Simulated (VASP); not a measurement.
A run of VASP 6.6.1 is set up as follows.

File INCAR:

```
SYSTEM = GaN
PREC = Accurate ; ENCUT = 520
EDIFF = 1E-7 ; ISMEAR = 0
SIGMA = 0.05 ; LREAL = .FALSE.
LASPH = .TRUE. ; NELM = 80
ALGO = Normal ; ISIF = 2
LWAVE = .FALSE. ; LCHARG = .FALSE.
GGA = PE ; NBANDS = 46
```

The input KPOINTS:

```
regular mesh
0
G
  6 6 6
  0 0 0
```

File POSCAR:

```
GaN
1.0
    4.5070012150      0.0000000000      0.0000000000
    0.0000000000     -4.5070012150      0.0000000000
    0.0000000000      0.0000000000     -4.5070012150
Ga N
4 4
Direct
    0.0000000000      0.5000000000      0.3934990303
    0.5000000000      0.0000000000      0.5000000000
    0.5000000000      0.5000000000      0.0000000000
    0.0000000000      0.0000000000      0.0000000000
    0.7500000000      0.7500000000      0.7500000000
    0.2500000000      0.2500000000      0.7500000000
    0.2500000000      0.7500000000      0.2500000000
    0.7500000000      0.2500000000      0.2500000000
```

Potentials or basis: VASP PAW PBE potentials, release 64 (Ga_d, N).

Launch:

```sh
$ cat potpaw_PBE.64/Ga_d/POTCAR potpaw_PBE.64/N/POTCAR > POTCAR
$ mpirun -np 1 vasp_std > vasp.out
```

Problem. Estimate the band gap on the k mesh.

Solution. 1.09 eV, direct.

Problem. Predict the pressure.

Solution. 11.3 GPa.

Problem. What does it give for the largest force?

Solution. 7.010 eV/Å.

Forces in eV/Å, atoms in the order of the input:
```
Ga   0.000  0.000 -7.010
Ga   0.000  0.000 -1.462
Ga   0.000  0.000  2.047
Ga   0.000  0.000  2.047
N    0.320  0.320  0.615
N   -0.320 -0.320  0.615
N    2.277 -2.277  1.575
N   -2.277  2.277  1.575
```

Caveat: the cell differs from its parent crystal (atom 1 (Ga) moved +0.480 Å along Cartesian [0 0 1]); forces of over 1 eV/Å act on the atoms, so gaps and moduli don't describe the material at rest.

Time and hardware: the PBE single point behind this (8 atoms in its input) took 3.6 min of wall time on one MPI rank of Intel Xeon Platinum 8375C (Ice Lake). The host was shared, so the time is rough.
